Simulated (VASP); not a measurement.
**CsCl: single point with PBE**

CsCl:

```
Cs Cl
1.0
     0.00000    3.50655    3.50655
     3.50655    0.00000    3.50655
     3.50655    3.50655    0.00000
Cs Cl
1 1
Direct
  0.00000 0.00000 0.00000
  0.50000 0.50000 0.50000
```

```yaml
Program: VASP 6.6.1
Task: single point
Functional: PBE
Potentials_or_basis: VASP PAW PBE potentials, release 64 (Cs_sv, Cl)
Cutoff: 500 eV
k_mesh: 2 × 2 × 2
Occupations: methfessel-paxton, width 0.136057 eV
Spin: no spin polarisation
Dipole_correction: no
Further_INCAR_settings: ALGO = Normal; EDIFF = 1e-06; NBANDS = 15
```

```yaml
Pressure: 0.5 GPa
Band_gap_on_the_k_mesh: 4.89 eV, indirect (least direct gap 4.91 eV)
```

Levels at points of the mesh, in eV from the valence-band top:
| k point | band 4 | band 5 | band 6 | band 7 | band 8 | band 9 | band 10 | band 11 | band 12 | band 13 |
| --- | --- | --- | --- | --- | --- | --- | --- | --- | --- | --- |
| (0.00, 0.00, 0.00) | -5.70 | -5.70 | -0.02 | -0.02 | -0.02 | 4.89 | 7.01 | 7.01 | 7.01 | 7.92 |
| (0.50, 0.00, 0.00) | -5.71 | -5.71 | -0.64 | -0.36 | -0.36 | 6.92 | 7.78 | 8.68 | 8.68 | 10.49 |
| (0.50, 0.50, 0.00) | -5.86 | -5.86 | -0.02 | 0.00 | 0.00 | 5.49 | 7.32 | 8.91 | 9.16 | 9.73 |

Wall time 5.4 s on 1 thread of Intel(R) Xeon(R) 6975P-C (Granite Rapids), with other jobs on the host, peak memory 0.19 GiB.

Caveat: the k points lie up to 0.78 Å⁻¹ apart; spin-orbit coupling is left out, which moves the levels of the heavy elements. As with any semilocal functional, this PBE gap is likely too small.
